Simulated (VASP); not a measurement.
# TiC (Fm-3m) in VASP: settings compared, part 3 of 3

VASP 6.6.1. The steps go on from the part before.

## 5. Relaxation of cell and atoms, PBE+D4

Input file INCAR:

```
PREC = Accurate ; ENCUT = 600
EDIFF = 1E-7 ; ISMEAR = -1
SIGMA = 0.15 ; LREAL = False
LASPH = True ; NELM = 120
ALGO = Normal ; ISIF = 3
LWAVE = False ; LCHARG = False
GGA = PE ; IVDW = 13
IBRION = 2 ; NSW = 80
EDIFFG = -0.05 ; GGA_COMPAT = False
NELMIN = 4
```

Input file KPOINTS:

```
regular mesh
0
Gamma
  12 12 12
```

Input file POSCAR:

```
TiC
1.0
    0.0000000000      2.1593000000      2.1593000000
    2.1593000000      0.0000000000      2.1593000000
    2.1593000000      2.1593000000      0.0000000000
Ti C
1 1
Direct
    0.0000000000      0.0000000000      0.0000000000
    0.5000000000      0.5000000000      0.5000000000
```

Potentials or basis: VASP PAW PBE potentials, release 64 (Ti_sv, C).

The run is started by

```sh
> cat potpaw_PBE.64/Ti_sv/POTCAR potpaw_PBE.64/C/POTCAR > POTCAR
> mpirun -np 1 vasp_std > vasp.out
```

OUTCAR:

```text
PREC = Accurate
   ENCUT = 600
   EDIFF = 1E-7
   ISMEAR = -1
   LREAL = False
   LASPH = True
   NELM = 120
   ISIF = 3
   GGA = PE
   IVDW = 13
   IBRION = 2
   NSW = 80
   EDIFFG = -0.05
   NELMIN = 4

 ion  position               nearest neighbor table
   1  0.000  0.000  0.000-   2 2.16   2 2.16   2 2.16   2 2.16   2 2.16   2 2.16
   2  0.500  0.500  0.500-   1 2.16   1 2.16   1 2.16   1 2.16   1 2.16   1 2.16

  LATTYP: Found a face centered cubic cell.
 ALAT       =     4.3186000000

  Lattice vectors:

 A1 = (   0.0000000000,   2.1593000000,   2.1593000000)
 A2 = (   2.1593000000,   0.0000000000,   2.1593000000)
 A3 = (   2.1593000000,   2.1593000000,   0.0000000000)

Analysis of symmetry for initial positions (statically):
=====================================================================
 Subroutine PRICEL returns:
 Original cell was already a primitive cell.

 Routine SETGRP: Setting up the symmetry group for a
 face centered cubic supercell.

 Subroutine GETGRP returns: Found 48 space group operations
 (whereof 48 operations were pure point group operations)
 out of a pool of 48 trial point group operations.

The static configuration has the point symmetry O_h .

Analysis of symmetry for dynamics (positions and initial velocities):
=====================================================================
 Subroutine PRICEL returns:
 Original cell was already a primitive cell.

 Routine SETGRP: Setting up the symmetry group for a
 face centered cubic supercell.

 Subroutine GETGRP returns: Found 48 space group operations
 (whereof 48 operations were pure point group operations)
 out of a pool of 48 trial point group operations.

The dynamic configuration has the point symmetry O_h .

 Subroutine INISYM returns: Found 48 space group operations
 (whereof 48 operations are pure point group operations),
 and found     1 'primitive' translations

----------------------------------------------------------------------------------------

                                     Primitive cell

  volume of cell :      20.1358

  direct lattice vectors                    reciprocal lattice vectors
     0.000000000  2.159300000  2.159300000    -0.231556523  0.231556523  0.231556523
     2.159300000  0.000000000  2.159300000     0.231556523 -0.231556523  0.231556523
     2.159300000  2.159300000  0.000000000     0.231556523  0.231556523 -0.231556523

  length of vectors
     3.053711345  3.053711345  3.053711345     0.401067663  0.401067663  0.401067663

  position of ions in fractional coordinates (direct lattice)
     0.000000000  0.000000000  0.000000000
     0.500000000  0.500000000  0.500000000

  ion indices of the primitive-cell ions
   primitive index   ion index
                 1           1
                 2           2

----------------------------------------------------------------------------------------

 KPOINTS: regular mesh

Automatic generation of k-mesh.
 Grid dimensions read from file:
 generate k-points for:   12   12   12

 Generating k-lattice:

  Cartesian coordinates                     Fractional coordinates (reciprocal lattice)
    -0.019296377  0.019296377  0.019296377     0.083333333  0.000000000  0.000000000
     0.019296377 -0.019296377  0.019296377     0.000000000  0.083333333  0.000000000
     0.019296377  0.019296377 -0.019296377     0.000000000  0.000000000  0.083333333

  Length of vectors
     0.033422305  0.033422305  0.033422305

  Shift w.r.t. Gamma in fractional coordinates (k-lattice)
     0.000000000  0.000000000  0.000000000

 Subroutine IBZKPT returns following result:
 ===========================================

 Found     72 irreducible k-points:

 Following reciprocal coordinates:
            Coordinates               Weight
  0.000000  0.000000  0.000000      1.000000
  0.083333  0.000000  0.000000      8.000000
  0.166667  0.000000  0.000000      8.000000
  0.250000  0.000000  0.000000      8.000000
  0.333333  0.000000  0.000000      8.000000
  0.416667  0.000000  0.000000      8.000000
[... 16 lines left out ...]
  0.500000  0.166667  0.000000     24.000000
 -0.416667  0.166667  0.000000     24.000000
 [... further k-points ...]
   k-points           NKPTS =     72   k-points in BZ     NKDIM =     72   number of bands    NBANDS=     12
   number of dos      NEDOS =    301   number of ions     NIONS =      2
   total plane-waves  NPLWV =  13824
   dimension x,y,z NGX =    24 NGY =   24 NGZ =   24
   dimension x,y,z NGXF=    48 NGYF=   48 NGZF=   48
   ions per type =               1   1
   NGX,Y,Z   is equivalent  to a cutoff of  13.07, 13.07, 13.07 a.u.
   NGXF,Y,Z  is equivalent  to a cutoff of  26.13, 26.13, 26.13 a.u.
 SYSTEM =  unknown system
   PREC   = accura    normal or accurate (medium, high low for compatibility)
   ISTART =      0    job   : 0-new  1-cont  2-samecut
   ICHARG =      2    charge: 1-file 2-atom 10-const
   ISPIN  =      1    spin polarized calculation?
   LNONCOLLINEAR =      F non collinear calculations
   LSORBIT =      F    spin-orbit coupling
   LASPH  =      T    aspherical Exc in radial PAW
   ENCUT  =  600.0 eV  44.10 Ry    6.64 a.u.   6.10  6.10  6.10*2*pi/ulx,y,z
   NELM   =    120;   NELMIN=  4; NELMDL= -5     # of ELM steps
   EDIFF  = 0.1E-06   stopping-criterion for ELM
   LREAL  =      F    real-space projection
   EDIFFG = -.5E-01   stopping-criterion for IOM
   NSW    =     80    number of steps for IOM
   IBRION =      2    ionic relax: 0-MD 1-quasi-New 2-CG
   NFREE  =      1    steps in history (QN), initial steepest desc. (CG)
   ISIF   =      3    stress and relaxation
   ISYM   =      2    0-nonsym 1-usesym 2-fastsym
   POTIM  = 0.5000    time-step for ionic-motion
   TEBEG  =    0.0;   TEEND  =   0.0 temperature during run
   PSTRESS=    0.0 pullay stress
   NELECT =      16.0000    total number of electrons
   NUPDOWN=      -1.0000    fix difference up-down
   EMIN   =  10.00;   EMAX   =-10.00  energy-range for DOS
   EFERMI =   0.00;   METHOD = LEGACY
   ISMEAR =    -1;   SIGMA  =   0.15  broadening in eV -4-tet -1-fermi 0-gaus
   EFERMI_NEDOS =   21; number of points for ismear=-14 and -15
   IALGO  =     38    algorithm
   IMIX   =      4    mixing-type and parameters
     AMIX     =   0.40;   BMIX     =  1.00
     AMIX_MAG =   1.60;   BMIX_MAG =  1.00
  volume/ion in A,a.u.               =      10.07        67.94
  Fermi-wavevector in a.u.,A,eV,Ry     =   1.516323  2.865436 31.283015  2.299237
  Thomas-Fermi vector in A             =   2.625728
   LORBIT       =      0    0 simple, 1 ext, 2 COOP (PROOUT), +10 PAW based schemes
   GGA     = PE    functional components
   LHFCALC =     F    Hartree Fock is set to
   AEXX    =    0.0000 exact exchange contribution
   IVDW    =    13    specifies the selected vdW correction
   LEPSILON=     F    determine dielectric tensor
   LRPA    =     F    only Hartree local field effects (RPA)
 conjugate gradient relaxation of ions
 non-spin polarized calculation
  energy-cutoff  :      600.00
  volume of cell :       20.14
 maximum number of plane-waves:       692
   NGX = 13   NGY = 13   NGZ = 13

--------------------------------------- Ionic step        1  -------------------------------------------

 number of electron      16.0000002 magnetization

 Free energy of the ion-electron system (eV)
  ---------------------------------------------------
  ext. energy  EPLUGINS =         0.00000000
  ---------------------------------------------------
  free energy    TOTEN  =       -18.71940431 eV

  energy without entropy =      -18.69502377  energy(sigma->0) =      -18.70721404

------------------------ aborting loop because EDIFF is reached ----------------------------------------

  DFT-D4 for vdW energy calculation

  Edisp (eV):   -0.55850
[... 71 lines left out ...]
--------------------------------------- Ionic step        3  -------------------------------------------

 number of electron      16.0000003 magnetization

 Free energy of the ion-electron system (eV)
  ---------------------------------------------------
  ext. energy  EPLUGINS =         0.00000000
  ---------------------------------------------------
  free energy    TOTEN  =       -18.71526435 eV

  energy without entropy =      -18.69108322  energy(sigma->0) =      -18.70317379

 E-fermi :   9.6158     XC(G=0): -12.7888

 val. band max:        9.6122015409   @ k =   0.1667   0.1667   0.0000
 cond. band min:       9.7300203608   @ k =   0.4167   0.3333   0.0000
 fundamental gap:      0.1178188200
 Fermi energy:         9.6157877307

 k-point     1 :       0.0000    0.0000    0.0000
  band No.  band energies     occupation
      1     -46.9166      2.00000
      2     -22.9318      2.00000
      3     -22.9318      2.00000
      4     -22.9318      2.00000
      5      -2.8605      2.00000
      6      10.3205      0.01806
      7      10.3205      0.01806
      8      10.3205      0.01806
      9      11.3167      0.00002
     10      11.3167      0.00002
     11      11.3167      0.00002
     12      11.3713      0.00002
[... 331 lines left out ...]
 k-point    24 :      -0.4167    0.1667    0.0000
  band No.  band energies     occupation
      1     -46.8300      2.00000
      2     -23.4070      2.00000
      3     -23.0784      2.00000
      4     -23.0019      2.00000
      5       0.4666      2.00000
      6       4.3350      2.00000
      7       6.6391      2.00000
      8       6.9158      2.00000
      9      12.4117      0.00000
     10      12.4830      0.00000
     11      13.5642      0.00000
     12      16.3928      0.00000

 [... further k-points ...]

------------------------ aborting loop because EDIFF is reached ----------------------------------------

  DFT-D4 for vdW energy calculation

  Edisp (eV):   -0.56382
[... 25 lines left out ...]
  FREE ENERGIE OF THE ION-ELECTRON SYSTEM (eV)
  ---------------------------------------------------
  free  energy   TOTEN  =       -19.2790859749 eV

  energy  without entropy=      -19.2549048457  energy(sigma->0) =      -19.26699541

 reached required accuracy - stopping structural energy minimisation
```

OSZICAR:

```text
N       E                     dE             d eps       ncg     rms          rms(c)
DAV:   1     0.129563562599E+03    0.12956E+03   -0.92289E+03  1728   0.177E+03
DAV:   2    -0.132199325776E+02   -0.14278E+03   -0.13665E+03  1808   0.406E+02
[... 34 lines left out ...]
DAV:   5    -0.187151590520E+02   -0.41813E-03   -0.62632E-04  2156   0.242E-01    0.295E-02
DAV:   6    -0.187152411823E+02   -0.82130E-04   -0.24292E-04  2340   0.862E-02    0.266E-02
DAV:   7    -0.187152652954E+02   -0.24113E-04   -0.56375E-05  2052   0.793E-02    0.212E-02
DAV:   8    -0.187152640025E+02    0.12930E-05   -0.14130E-05  1796   0.484E-02    0.217E-03
DAV:   9    -0.187152643733E+02   -0.37084E-06   -0.11676E-06  2320   0.792E-03    0.150E-03
DAV:  10    -0.187152643520E+02    0.21242E-07   -0.13865E-07  1344   0.236E-03
   3 F= -.19279086E+02 E0= -.19266995E+02  d E =-.118118E-02
```

CONTCAR:

```text
TiC
   1.00000000000000
    -0.0000000000000000    2.1531159544598424    2.1531159544598424
     2.1531159544598424   -0.0000000000000000    2.1531159544598424
     2.1531159544598424    2.1531159544598424   -0.0000000000000000
  Ti              C
     1     1
Direct
     0.0000000000000000    0.0000000000000000    0.0000000000000000
     0.5000000000000000    0.5000000000000000    0.5000000000000000

  0.00000000E+00  0.00000000E+00  0.00000000E+00
  0.00000000E+00  0.00000000E+00  0.00000000E+00
```

Wall time 35 s (1 thread of Intel Xeon 8481C, shared host); peak memory 0.16 GiB.

Results:

```
Free energy                           : -19.2791 eV
Relaxed volume                        : 9.98 Å³/atom
Relaxed cell                          : a = 3.045 Å, b = 3.045 Å, c = 3.045 Å, α = 60.00°, β = 60.00°, γ = 60.00°
Space group after relaxing (to 0.1 Å) : Fm-3m (No. 225)
Energy gained by relaxing             : 0.6 meV/atom
Ionic steps                           : 3
Pressure after relaxing               : 0.0 GPa
Band gap on the k mesh                : zero (bands 8 and 9 overlap by 1.11 eV)
Dispersion energy per atom            : -0.282 eV
```

Step by step:
| step | energy change (eV) | largest force (eV/Å) | pressure (GPa) | volume (Å³) |
| --- | --- | --- | --- | --- |
| 1 | 0.0000 | 0.0000 | -2.17 | 20.14 |
| 2 | 0.0008 | 0.0000 | 2.93 | 19.74 |
| 3 | -0.0012 | 0.0000 | 0.01 | 19.96 |

Final structure:
```
Ti C
1.0
     0.00000    2.15312    2.15312
     2.15312    0.00000    2.15312
     2.15312    2.15312    0.00000
Ti C
1 1
Direct
  0.00000 0.00000 0.00000
  0.50000 0.50000 0.50000
```

## 6. Single point, PBE+D3(BJ)

This run uses another cell than the first one, of 9.88 Å³/atom.

Input file INCAR:

```
ALGO = Normal ; EDIFF = 1E-6
ENCUT = 600 ; GGA = PE
GGA_COMPAT = False ; ISIF = 2
ISMEAR = -1 ; IVDW = 12
LASPH = True ; LCHARG = False
LREAL = False ; LWAVE = False
NBANDS = 15 ; NELM = 120
PREC = Accurate ; SIGMA = 0.15
```

Input file KPOINTS:

```
k-points
0
Gamma
  12 12 12
```

Input file POSCAR:

```
TiC
1.0
    0.0000000000      2.1457821632      2.1457821632
    2.1457821632      0.0000000000      2.1457821632
    2.1457821632      2.1457821632      0.0000000000
Ti C
1 1
Direct
    0.0000000000      0.0000000000      0.0000000000
    0.5000000000      0.5000000000      0.5000000000
```

Potentials or basis: VASP PAW PBE potentials, release 64 (Ti_sv, C).

The run is started by

```sh
> cat potpaw_PBE.64/Ti_sv/POTCAR potpaw_PBE.64/C/POTCAR > POTCAR
> mpirun -np 1 vasp_std > vasp.out
```

It took 13 s on 1 thread of Intel Xeon 8481C, shared host; peak memory 0.17 GiB.

It converged, with:

```yaml
Free_energy: -19.6236 eV
Pressure: 0.1 GPa
Band_gap_on_the_k_mesh: zero (bands 8 and 9 overlap by 1.12 eV)
Dispersion_energy_per_atom: -0.458 eV
```

Levels at points of the mesh, in eV from the Fermi level:
| k point | band 4 | band 5 | band 6 | band 7 | band 8 | band 9 | band 10 | band 11 | band 12 | band 13 |
| --- | --- | --- | --- | --- | --- | --- | --- | --- | --- | --- |
| (0.00, 0.00, 0.00) | -32.51 | -12.52 | 0.71 | 0.71 | 0.71 | 1.71 | 1.71 | 1.71 | 1.78 | 1.78 |
| (0.50, 0.00, 0.00) | -32.56 | -8.91 | -5.96 | -2.98 | -2.98 | 3.03 | 3.03 | 4.26 | 8.37 | 8.43 |
| (0.50, 0.50, 0.00) | -32.70 | -10.22 | -3.45 | -1.70 | -0.01 | -0.01 | 2.81 | 3.66 | 3.66 | 6.06 |

## 7. The runs side by side

| task | level | cell | cutoff (eV) | gap on the mesh (eV) | pressure (GPa) | relaxed volume (Å³/atom) |
| --- | --- | --- | --- | --- | --- | --- |
| single point | r2SCAN+D4 | a = 3.054 Å, angles 60.0°, 2 atoms | 660 | none | 0.7 | - |
| single point | PBEsol | a = 3.036 Å, angles 60.0°, 2 atoms | 600 | none | 0.2 | - |
| relaxation of cell and atoms | PBEsol | relaxed from a = 3.054 Å, angles 60.0°, 2 atoms | 600 | none | 0.0 | 9.90 |
| relaxation of cell and atoms | PBE+D4 | relaxed from a = 3.054 Å, angles 60.0°, 2 atoms | 600 | none | 0.0 | 9.98 |
| single point | PBE+D3(BJ) | a = 3.035 Å, angles 60.0°, 2 atoms | 600 | none | 0.1 | - |

Alike in all rows: potentials or basis VASP PAW PBE potentials, release 64 (Ti_sv, C); no spin polarisation; k mesh 12 × 12 × 12; smearing fermi-dirac 0.15 eV.

Caveats: the PAW data sets were made with another functional, which shifts forces and pressure a little (at least some runs).

Absolute energies hang on the potentials; compare differences alone.

The gap in the log of VASP goes by the Fermi energy; the results here count the filled bands.